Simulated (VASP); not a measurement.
**P4C: single point with PBE**

Crystal: P4C.

```
P C
1.0
    -2.86130    2.86130    2.86130
     2.86130   -2.86130    2.86130
     2.86130    2.86130   -2.86130
P C
4 1
Direct
  0.00000 0.00000 0.50000
  0.50000 0.00000 0.00000
  0.00000 0.50000 0.00000
  0.50000 0.50000 0.50000
  0.00000 0.00000 0.00000
```

The cell was generated, and may not be a known phase.

| Item | Value |
| --- | --- |
| Program | VASP 6.6.1 |
| Task | single point |
| Functional | PBE |
| Potentials or basis | VASP PAW PBE potentials, release 64 (P, C) |
| Cutoff | 600 eV |
| k mesh | 4 × 4 × 4 |
| Occupations | gaussian, width 0.1 eV |
| Spin | no spin polarisation |
| Dipole correction | no |
| Further INCAR settings | ALGO = Normal; EDIFF = 1e-06; NBANDS = 20 |

- Pressure: -16.6 GPa
- Band gap on the k mesh: zero (bands 12 and 13 overlap by 2.40 eV)

Levels at points of the mesh, in eV from the Fermi level:
```
           k point  band 10  band 11  band 12  band 13  band 14  band 15
(0.00, 0.00, 0.00)    -3.38    -3.38     1.65     1.65     1.65     3.03
(0.50, 0.00, 0.00)    -1.50    -1.16    -0.20     0.10     0.18     0.63
(0.50, 0.50, 0.50)    -1.91    -0.07    -0.07    -0.07     0.25     3.75
```

Wall time 29 s on 1 thread of Intel Xeon 8481C (shared host), peak memory 0.23 GiB.

Caveat: the k points lie up to 0.39 Å⁻¹ apart, too coarse for converged energies and pressures of a metal.
